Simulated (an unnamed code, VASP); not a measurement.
Bi: VASP beside the unnamed code

```
Bi
1.0
     3.06227    0.00000    0.00000
     0.00000    3.06227    0.00000
     0.00000    0.00000    3.06227
Bi
1
Direct
  0.00000 0.00000 0.00000
```

Alike in both runs: task single point; functional LDA; k mesh 11 × 11 × 11; occupations fermi-dirac, width 0.1 eV; no spin polarisation.

|  | VASP | unnamed code |
| --- | --- | --- |
| version | VASP 6.6.1 | unnamed code |
| potentials or method | VASP PAW LDA potentials, release 64 (Bi_d), cutoff 520 eV | plane waves (420 eV) with PAW, scalar-relativistic |
| valence electrons in the cell | 15 | 15 |

VASP gave:

- pressure (GPa): 10.3

Problem. Estimate the unnamed code's values.

Solution. Pressure (GPa): 10.1.

LDA's correlation is that of Perdew and Zunger in VASP and of Perdew and Wang (1992) in the unnamed code.

Spin-orbit coupling is off throughout.
